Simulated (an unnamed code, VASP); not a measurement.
## Two plane-wave programs on C

File INCAR:

```
  PREC = Accurate
  ENCUT = 520
  EDIFF = 1E-7
  ISMEAR = 0
  SIGMA = 0.05
  LREAL = F
  LASPH = T
  NELM = 100
  ALGO = Normal
  ISIF = 2
  LWAVE = F
  LCHARG = F
  GGA = PE
  NBANDS = 26
```

Contents of KPOINTS:

```
Automatic mesh
0
Gamma
  12 12 4
```

POSCAR

```
C
1.0
    2.5180642186      0.0000000000      0.0000000000
   -1.2590321093      2.1807075817      0.0000000000
    0.0000000000      0.0000000000      8.3046919353
C
8
Direct
   -0.0251715497     -0.0319162462      0.0929732494
    0.0251715497      0.0319162462      0.5929732494
    0.0251715497      0.0319162462      0.4070267506
   -0.0251715497     -0.0319162462      0.9070267506
    0.3127211113      0.6405314164      0.1555299995
    0.6872788887      0.3594685836      0.6555299995
    0.3539455554      0.6928019170      0.3444700005
    0.6460544446      0.3071980830      0.8444700005
```

Input for the unnamed code:

```yaml
crystal:
  lattice:
    - [2.5180642186, 0.0, 0.0]
    - [-1.2590321093, 2.1807075817, 0.0]
    - [0.0, 0.0, 8.3046919353]
  atoms:
    - { symbol: C, position: [-0.0251715497, -0.0319162462, 0.0929732494] }
    - { symbol: C, position: [0.0251715497, 0.0319162462, 0.5929732494] }
    - { symbol: C, position: [0.0251715497, 0.0319162462, 0.4070267506] }
    - { symbol: C, position: [-0.0251715497, -0.0319162462, 0.9070267506] }
    - { symbol: C, position: [0.3127211113, 0.6405314164, 0.1555299995] }
    - { symbol: C, position: [0.6872788887, 0.3594685836, 0.6555299995] }
    - { symbol: C, position: [0.3539455554, 0.692801917, 0.3444700005] }
    - { symbol: C, position: [0.6460544446, 0.307198083, 0.8444700005] }
basis:
  ecutwfc: 520.0
kpoints:
  mp_grid: { grid: [12, 12, 4] }
hamiltonian:
  xc: pbe
  pseudopotentials: { kind: paw, paw: { folder: soft_1 } }
scf:
  occupations: { method: gaussian, width: 0.05 }
output:
  forces: true
  stress: true
  eigenvalues: true
```

Change from the starting cell: mode 4 frozen in at -0.023 Å and mode 5 at -0.070 Å (largest displacements).

Alike in both runs: task single point; functional PBE; k mesh 12 × 12 × 4; occupations gaussian, width 0.05 eV; no spin polarisation.

|  | VASP | unnamed code |
| --- | --- | --- |
| version | VASP 6.6.1 | unnamed code |
| potentials or method | VASP PAW PBE potentials, release 64 (C) | scalar-relativistic, plane waves, PAW |
| plane-wave cutoff (eV) | 520 | 520 |
| valence electrons in the cell | 32 | 32 |

|  | VASP | unnamed code | unnamed code less VASP |
| --- | --- | --- | --- |
| gap on the k mesh at the Fermi level (eV) | 4.53 | 4.53 | +0.010 |
| least direct gap on the mesh (eV) | 5.31 | 5.31 | +0.007 |
| pressure (GPa) | 0.7 | 0.1 | -0.62 |
| traceless stress, the component that is largest in VASP (GPa) | -0.36 | -0.38 | -0.020 |
| rms of the force components (eV/Å) | 0.260 | 0.260 | +0.0001 |

Atom by atom the forces differ by 0.004 eV/Å (rms over components). The functional is the same, so the differences come from potentials, cutoffs and numerics.

Run times:

|  | unnamed code | VASP |
| --- | --- | --- |
| wall time | 30 s | not given |
| run on | 2 threads | 1 core |
| processor | Arm Neoverse N1 | AMD EPYC 9R45 (Zen 5) |
| launch command | `dft run input.yaml --threads 2 --pin off --max-ram 4096MiB --backend cpu --events-out ev --progress --plain --runs-dir out` | `mpirun -np 1 vasp_std > vasp.out` |

Each run was timed once on a shared host, so it is rough. A time includes anything else that the run computed. The unnamed code was a development build. These times show the scale of the cost.
